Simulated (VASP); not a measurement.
# B16N16O (a cell with a defect) in VASP: a series of runs, part 2 of 2

VASP 6.6.1. Earlier steps stand in the parts before.

## 4. Single point, HSE06

Input file POSCAR:

```
B16N16O
1.0
   -3.6241103800      3.6241103800     -3.6241103800
    3.6241103800      3.6241103800      3.6241103800
    3.6241103800     -3.6241103800     -3.6241103800
B N O
16 16 1
Direct
    0.0097984400      0.0007853000     -0.0002972600
    0.0098001800      0.2561056800      0.7443838800
   -0.0096551300      0.4910576200      0.4899761600
   -0.0096569400      0.7463772900      0.2346542700
    0.2441887200     -0.0120073200      0.7315907700
    0.2449944600      0.2432150600      0.4795425900
    0.2323699500      0.5193804800      0.2629771800
    0.2449942200      0.7359462600     -0.0131869100
    0.5000719100      0.0056103400      0.4923894200
    0.5000733100      0.2127996000      0.2165265900
    0.5000732800      0.4729302900     -0.0436035400
    0.5000715000      0.7487914500      0.7492067600
    0.7551474100     -0.0089778200      0.2418904100
    0.7559537600      0.2438742400     -0.0125277100
    0.7551474700      0.4982919300      0.7346186000
    0.7677703800      0.7870827200      0.5306794800
    0.0000693900     -0.0049373000      0.2386605700
    0.0162266900      0.2567984000      0.0003969000
    0.0000711400      0.4950634300      0.7386615500
   -0.0160870500      0.7406415100      0.4842399300
    0.2443511200     -0.0257485200     -0.0215034500
    0.2443515000      0.2348986700      0.7178481900
    0.2397424300      0.5006174700      0.4993994300
    0.2397423200      0.7558020600      0.2442152200
    0.5000712400     -0.0041643000      0.7394342100
    0.5000714900      0.2508574400      0.4801157400
    0.5000740600      0.4113658100      0.1549622500
    0.5000716500      0.7365197600     -0.0055449300
    0.7604006700      0.0161311100      0.5045440900
    0.7557932100      0.2299709300      0.2342171100
    0.7557927900      0.4906190600     -0.0264324400
    0.7603999900      0.7609458100      0.7597276900
    0.5000662300      0.5919894900      0.3355883600
```

Input file INCAR.step1:

```
ALGO = Normal
EDIFF = 1E-5
ENCUT = 520
GGA = PE
GGA_COMPAT = False
ISIF = 2
ISMEAR = -1
LASPH = True
LREAL = Auto
LWAVE = True
NBANDS = 89
NELM = 120
PREC = Accurate
SIGMA = 0.01
```

Input file INCAR.step2:

```
ALGO = Normal
EDIFF = 1E-6
ENCUT = 520
GGA = PE
GGA_COMPAT = False
HFSCREEN = 0.2079
ISIF = 2
ISMEAR = -1
ISTART = 1
LASPH = True
LCHARG = True
LELF = True
LHFCALC = True
LREAL = Auto
LVHAR = True
LWAVE = False
NBANDS = 89
NELM = 120
PREC = Accurate
PRECFOCK = Fast
SIGMA = 0.01
```

Input file KPOINTS:

```
Automatic mesh
0
Gamma
  1 1 1
  0.25 0.25 0.25
```

Potentials or basis: VASP PAW PBE potentials, release 64 (B, N, O).

The run is started by

```console
$ cat potpaw_PBE.64/B/POTCAR potpaw_PBE.64/N/POTCAR potpaw_PBE.64/O/POTCAR > POTCAR
$ cp INCAR.step1 INCAR
$ mpirun -np 1 vasp_std > vasp.out
$ cp INCAR.step2 INCAR
$ mpirun -np 1 vasp_std > vasp.out
```

OUTCAR:

```text
EDIFF = 1E-6
   ENCUT = 520
   GGA = PE
   HFSCREEN = 0.2079
   ISIF = 2
   ISMEAR = -1
   ISTART = 1
   LASPH = True
   LHFCALC = True
   LREAL = Auto
   NELM = 120
   PREC = Accurate
   PRECFOCK = Fast

 ion  position               nearest neighbor table
   1  0.010  0.001  1.000-  32 1.53  17 1.53  21 1.58  18 1.59
   2  0.010  0.256  0.744-  29 1.53  19 1.53  22 1.58  18 1.59
   3  0.990  0.491  0.490-  23 1.53  19 1.53  30 1.58  20 1.59
   4  0.990  0.746  0.235-  24 1.53  17 1.53  31 1.58  20 1.59
   5  0.244  0.988  0.732-  25 1.57  21 1.58  22 1.58  20 1.58
   6  0.245  0.243  0.480-  22 1.52  17 1.54  26 1.58  23 1.59
[... 18 lines left out ...]
  25  0.500  0.996  0.739-  12 1.57   9 1.57  14 1.57   5 1.57
  26  0.500  0.251  0.480-   9 1.57  15 1.58   6 1.58  10 1.59
  27  0.500  0.411  0.155-  33 1.31  11 1.42  10 1.42
  28  0.500  0.737  0.994-  12 1.57  13 1.58   8 1.58  11 1.59
  29  0.760  0.016  0.505-  16 1.51   2 1.53   9 1.59  13 1.59
  30  0.756  0.230  0.234-  13 1.52  10 1.54   3 1.58  14 1.58
  31  0.756  0.491  0.974-  15 1.52  11 1.54   4 1.58  14 1.58
  32  0.760  0.761  0.760-  16 1.51   1 1.53  12 1.59  15 1.59
  33  0.500  0.592  0.336-  27 1.31   7 1.44  16 1.44
[... 240 lines left out ...]
  band No.  band energies     occupation
      1     -19.4528      2.00000
      2     -13.9999      2.00000
      3     -13.9811      2.00000
      4     -13.9359      2.00000
      5     -12.7124      2.00000
      6     -10.8396      2.00000
[... 71 lines left out ...]
     78      16.5399      0.00000
     79      16.9907      0.00000
 [bands above 79 left out]

------------------------ aborting loop because EDIFF is reached ----------------------------------------

  FORCE on cell =-STRESS in cart. coord.  units (eV):
  Direction    XX          YY          ZZ          XY          YZ          ZX
  --------------------------------------------------------------------------------------
  -------------------------------------------------------------------------------------
  Total       32.5396556      4.2247894      4.2247894     -0.0301285      0.0921386      0.0301285
  in kB      273.8162971     35.5509658     35.5509658     -0.2535264      0.7753323      0.2535267
  external PRESSURE =     114.9727429 kB  Pullay stress =       0.0000000 kB

 VOLUME and BASIS-vectors are now :
 -----------------------------------------------------------------------------
  energy-cutoff  :      520.00
  volume of cell :      190.40
      direct lattice vectors                 reciprocal lattice vectors
    -3.624110380  3.624110380 -3.624110380     0.000000000  0.137964893 -0.137964893
     3.624110380  3.624110380  3.624110380     0.137964893  0.137964893  0.000000000
     3.624110380 -3.624110380 -3.624110380     0.137964893  0.000000000 -0.137964893

 POSITION                                       TOTAL-FORCE (eV/Angst)
 -----------------------------------------------------------------------------------
      3.59037     -3.58468     -3.65570        -0.013932     -0.020917      0.007188
      3.59037     -1.73406     -1.80509        -0.013932     -0.007188      0.020917
     -0.03374      3.59304     -3.58520        -0.013827      0.007300     -0.020788
     -0.03375      5.44365     -1.73457        -0.013827      0.020788     -0.007300
      5.34699      1.81420      0.04426        -0.004451      0.002294     -0.002294
      1.73147      0.03141     -1.74436         0.021720     -0.022850     -0.008330
[... 25 lines left out ...]
      2.75532      2.76019     -2.75136        -0.023066      0.021812      0.027059
      1.54935      2.74152     -0.88307        -0.236892      0.000197     -0.000197
 -----------------------------------------------------------------------------------
    total drift:                                0.000595     -0.001217      0.000056

  FREE ENERGIE OF THE ION-ELECTRON SYSTEM (eV)
  ---------------------------------------------------
  free  energy   TOTEN  =      -325.9536690554 eV

  energy  without entropy=     -325.9536690554  energy(sigma->0) =     -325.95366906
```

OUTCAR.step1:

```text
EDIFF = 1E-5
   ENCUT = 520
   GGA = PE
   ISIF = 2
[... 379 lines left out ...]
      5.34699      1.81420      0.04426         0.002057     -0.000657      0.000657
      1.73147      0.03141     -1.74436        -0.002229      0.018329      0.005878
[... 25 lines left out ...]
      2.75532      2.76019     -2.75136         0.000882     -0.018223     -0.003768
      1.54935      2.74152     -0.88307         0.201253      0.000323     -0.000323
 -----------------------------------------------------------------------------------
    total drift:                                0.000248     -0.051871     -0.050529

  FREE ENERGIE OF THE ION-ELECTRON SYSTEM (eV)
  ---------------------------------------------------
  free  energy   TOTEN  =      -276.9097823893 eV

  energy  without entropy=     -276.9097823893  energy(sigma->0) =     -276.90978239
```

It took 4.1 min on 1 thread of Intel Xeon 8481C, shared host; peak memory 0.46 GiB.

Results:

| Item | Value |
| --- | --- |
| Free energy | -325.9537 eV |
| Pressure | 11.5 GPa |
| Largest force | 0.305 eV/Å |
| Band gap on the k mesh | 6.65 eV |

Forces in eV/Å, atoms in the order of the input:
```
B   -0.014 -0.021  0.007
B   -0.014 -0.007  0.021
B   -0.014  0.007 -0.021
B   -0.014  0.021 -0.007
B   -0.004  0.002 -0.002
B    0.022 -0.023 -0.008
B   -0.010  0.107 -0.107
B    0.022  0.008  0.023
B   -0.015 -0.010 -0.010
B   -0.026  0.045  0.046
B   -0.026 -0.046 -0.045
B   -0.015  0.010  0.010
B    0.022  0.023  0.008
B   -0.004 -0.002  0.002
B    0.022 -0.008 -0.023
B   -0.010 -0.107  0.107
N    0.004  0.000  0.000
N    0.015 -0.018  0.018
N    0.004  0.000  0.000
N    0.015  0.019 -0.019
N    0.021  0.021 -0.023
N    0.021  0.023 -0.021
N   -0.023  0.027  0.022
N   -0.023 -0.022 -0.027
N   -0.001  0.000  0.000
N   -0.010 -0.005 -0.005
N    0.305  0.000  0.000
N   -0.010  0.005  0.005
N   -0.023 -0.027 -0.022
N    0.021 -0.023  0.022
N    0.021 -0.022  0.023
N   -0.023  0.022  0.027
O   -0.237  0.000  0.000
```

Stress tensor (GPa, compression positive):
```
27.38 -0.03  0.03
-0.03  3.56  0.08
 0.03  0.08  3.56
```

Caveat: the k points lie up to 1.23 Å⁻¹ apart; the PAW data sets were made with another functional, which shifts forces and pressure a little.

## 5. Summary

```csv
level,potentials or basis,cutoff (eV),grid for exact exchange (PRECFOCK),share of exact exchange,screening parameter,gap on the mesh (eV),pressure (GPa),largest force (eV/Å)
LDA,"VASP PAW LDA potentials, release 64 (B, N, O)",520,-,-,-,4.75,6.9,0.15
r2SCAN,"VASP PAW PBE potentials, release 64 (B, N, O)",580,-,-,-,5.46,17.5,0.21
HSE06,"VASP PAW PBE potentials, release 64 (B, N, O)",520,Fast,0.25,0.2079 1/Å,6.65,11.5,0.31
```

Alike in all rows: task single point; no spin polarisation; cell as given; k mesh 1 × 1 × 1, shifted; smearing fermi-dirac 0.01 eV.

Caveats: all runs use coarse meshes; the PAW data sets were made with another functional, which shifts forces and pressure a little (at least some runs).

Total energies depend on the potentials used, so only differences within one code and one set of settings carry meaning.
